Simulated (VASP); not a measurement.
Set up this calculation in VASP 6.6.1, as the native input.

- Task: single point
- Functional: PBE
- Potentials or basis: VASP PAW PBE potentials, release 64 (Ru_pv)
- Cutoff: 520 eV
- k mesh: 12 × 12 × 16
- Occupations: gaussian, width 0.1 eV
- Spin: no spin polarisation
- Dipole correction: no
- Further INCAR settings: ALGO = Fast; EDIFF = 1e-06; NBANDS = 28

The structure of Ru lies in POSCAR:

```
Ru
1.0
    4.2671661769      0.0000000000      0.0000000000
   -2.1335830885      3.6954743113      0.0000000000
    0.0000000000      0.0000000000      2.6838524258
Ru
3
Direct
    0.0000000000      0.0000000000      0.0000000000
    0.3333333333      0.6666666667      0.5000000000
    0.6666666667      0.3333333333      0.5000000000
```

This isn't the form of Ru at room conditions, which is hcp.

One way to write it, as run:

INCAR

```
  PREC = Accurate
  ENCUT = 520
  EDIFF = 1E-6
  ISMEAR = 0
  SIGMA = 0.1
  LREAL = False
  LASPH = True
  NELM = 100
  ALGO = Fast
  ISIF = 2
  LWAVE = False
  LCHARG = False
  GGA = PE
  NBANDS = 28
```

KPOINTS

```
regular mesh
0
Gamma
  12 12 16
```

Potentials or basis: VASP PAW PBE potentials, release 64 (Ru_pv).

The run is started by

```sh
$ cat potpaw_PBE.64/Ru_pv/POTCAR > POTCAR
$ mpirun -np 1 vasp_std > vasp.out
```

Results of the run:

The pressure is 0.0 GPa and the band gap on the k mesh is zero (bands 21 and 22 overlap by 2.43 eV).

It took 59 s on 1 thread of Intel(R) Xeon(R) 6975P-C (Granite Rapids), with other jobs on the host, peak memory 0.26 GiB.
